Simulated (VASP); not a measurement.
Input of a VASP 6.6.1 run:

File INCAR:

```
PREC = Accurate
ENCUT = 600
EDIFF = 1E-6
ISMEAR = 0
SIGMA = 0.1
LREAL = F
LASPH = T
NELM = 100
ALGO = Normal
ISIF = 3
LWAVE = F
LCHARG = F
GGA = PE
IBRION = 2
NSW = 100
EDIFFG = -0.01
```

Contents of KPOINTS:

```
Automatic mesh
0
Gamma
  18 18 6
```

Contents of POSCAR:

```
TiH5
1.0
    2.7901965622      0.0000000000      0.0000000000
   -1.3950982811      2.4163811044      0.0000000000
    0.0000000000      0.0000000000      7.6165729140
Ti H
1 5
Direct
    0.0000000000      0.0000000000      0.0000000000
    0.6666666667      0.3333333333      0.1489362418
    0.0000000000      0.0000000000      0.4480360063
    0.6666666667      0.3333333333      0.5000000000
    0.0000000000      0.0000000000      0.5519639937
    0.6666666667      0.3333333333      0.8510637582
```

Potentials or basis: VASP PAW PBE potentials, release 64 (Ti_sv, H).

The run is started by

```sh
$ cat potpaw_PBE.64/Ti_sv/POTCAR potpaw_PBE.64/H/POTCAR > POTCAR
$ mpirun -np 1 vasp_std > vasp.out
```

Question: What does it give for the relaxed cell?

Answer: a = 2.781 Å, b = 2.781 Å, c = 7.630 Å, α = 90.00°, β = 90.00°, γ = 120.00°.

Question: Predict the space group after relaxing (to 0.1 Å).

Answer: P-6m2 (No. 187).

Question: Estimate the relaxed volume.

Answer: 8.52 Å³/atom.

Question: Estimate the band gap on the k mesh.

Answer: Zero (an odd number of electrons rules out a gap without spin polarisation).

Forces on the atoms (eV/Å):
```
Ti   0.000  0.000  0.000
H    0.000  0.000  0.007
H    0.000  0.000  0.000
H    0.000  0.000  0.000
H    0.000  0.000  0.000
H    0.000  0.000 -0.007
```

Caveat: an odd number of electrons without spin polarisation forces a metal; a magnetic or distorted state may lie lower.

Run time: the PBE cell relaxation behind this (6 atoms in its input) took 2.4 min on one MPI rank of Intel Xeon Platinum 8488C (Sapphire Rapids). The host was shared with other jobs.
